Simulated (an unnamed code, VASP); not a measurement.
# GaSb3: VASP beside the unnamed code

File INCAR:

```
SYSTEM = GaSb3
ALGO = Normal
EDIFF = 1E-6
ENCUT = 520
GGA = PE
ISIF = 2
ISMEAR = 0
IVDW = 12
LASPH = .TRUE.
LCHARG = .FALSE.
LREAL = .FALSE.
LWAVE = .FALSE.
NBANDS = 22
NELM = 80
PREC = Accurate
SIGMA = 0.15
```

File KPOINTS:

```
k-points
0
G
  10 10 10
  0 0 0
```

POSCAR

```
GaSb3
1.0
    0.0000000000      3.7455328410      3.6481278280
    3.7455328410      0.0000000000      3.6481278280
    3.7455328410      3.7455328410      0.0000000000
Ga Sb
1 3
Direct
    0.0000000000      0.0000000000      0.0000000000
    0.2500000000      0.2500000000      0.2500000000
    0.7500000000      0.7500000000      0.7500000000
    0.5000000000      0.5000000000      0.5000000000
```

Input for the unnamed code:

```yaml
crystal:
  lattice:
    - [0.0, 3.745532841, 3.648127828]
    - [3.745532841, 0.0, 3.648127828]
    - [3.745532841, 3.745532841, 0.0]
  atoms:
    - { symbol: Ga, position: [0.0, 0.0, 0.0] }
    - { symbol: Sb, position: [0.25, 0.25, 0.25] }
    - { symbol: Sb, position: [0.75, 0.75, 0.75] }
    - { symbol: Sb, position: [0.5, 0.5, 0.5] }
basis:
  ecutwfc: 420
kpoints:
  mp_grid: { grid: [10, 10, 10] }
hamiltonian:
  xc: pbe
  pseudopotentials: { kind: paw, paw: { folder: soft_1 } }
  dispersion: d3bj
scf:
  occupations: { method: gaussian, width: 0.15 }
output:
  forces: true
  stress: true
  eigenvalues: true
```

Change from the starting cell: mode 4 frozen in at +0.000 Å, equal normal strain along x and y +0.0267.

Alike in both runs: task single point; functional PBE; dispersion D3(BJ); k mesh 10 × 10 × 10; occupations gaussian, width 0.15 eV; no spin polarisation.

```csv
,VASP,unnamed code
version,VASP 6.6.1,unnamed code
potentials or method,"VASP PAW PBE potentials, release 64 (Ga_d, Sb)","scalar-relativistic, plane waves, PAW"
plane-wave cutoff (eV),520,420
valence electrons in the cell,28,58
```

The unnamed code gave:

```
gap on the k mesh at the Fermi level (eV)                     : none
pressure (GPa)                                                : -2.8
traceless stress, the component that is largest in VASP (GPa) : 0.44
```

Problem. Which values does VASP return?

Solution. gap on the k mesh at the Fermi level (eV): none; pressure (GPa): -2.9; traceless stress, the component that is largest in VASP (GPa): 0.44.

A gap of «none» marks a metal or a gap that the smearing closes. VASP's potentials hold 28 valence electrons a cell and the unnamed code's 58, so a difference there can come from the potentials and not from the codes.

Neither program's run includes spin-orbit coupling.

Time and hardware:

|  | VASP | unnamed code |
| --- | --- | --- |
| wall time | not given | 19 s |
| run on | 1 core | 2 threads |
| processor | Intel Xeon 6975P-C (Granite Rapids) | Arm Neoverse N1 |
| launch command | `mpirun -np 1 vasp_std > vasp.out` | `dft run input.yaml --threads 2 --pin off --max-ram 4096MiB --backend cpu --events-out ev --progress --plain --runs-dir out` |

Each run was timed once on a host shared with other jobs, which can slow it. A time includes anything else that the run computed. The unnamed code was a development build.
